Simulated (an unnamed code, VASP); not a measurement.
**P: VASP beside the unnamed code**

```
P
1.0
     4.10101    0.00000    0.00000
     0.00000    4.10101    0.00000
     0.00000    0.00000    4.47073
P
6
Direct
  0.50000 0.00000 0.70730
  0.00000 0.50000 0.79270
  0.00000 0.50000 0.20730
  0.50000 0.00000 0.29270
  0.50000 0.50000 0.75000
  0.50000 0.50000 0.25000
```

Alike in both runs: task relaxation of cell and atoms; functional PBE; k mesh 4 × 4 × 4; occupations gaussian, width 0.1 eV; no spin polarisation.

|  | VASP | unnamed code |
| --- | --- | --- |
| version | VASP 6.6.1 | unnamed code |
| potentials or method | VASP PAW PBE potentials, release 64 (P), cutoff 600 eV | scalar-relativistic, plane waves, PAW |
| valence electrons in the cell | 30 | 30 |

VASP gave:

| Property | Result |
| --- | --- |
| gap on the k mesh at the Fermi level, each at its own relaxed structure (eV) | none |
| relaxed volume (Å³/atom) | 17.68 |
| relaxed cell length with the largest relative difference (Å) | 4.558 |

**Question.** Estimate the unnamed code's values.

**Answer.** gap on the k mesh at the Fermi level, each at its own relaxed structure (eV): none; relaxed volume (Å³/atom): 17.69; relaxed cell length with the largest relative difference (Å): 4.563.

A gap of «none» marks a metal or a gap that the smearing closes.

The k mesh is coarse, so the values compare programs but aren't converged. Noted on VASP's run: the volume moved by over 15 %.

Wall times: PBE cell relaxation in the unnamed code, 16 s on one thread of Arm Neoverse V2. The times give a sense of scale, and aren't a controlled comparison. The hosts were shared, so the times are rough. The unnamed code was a development build.
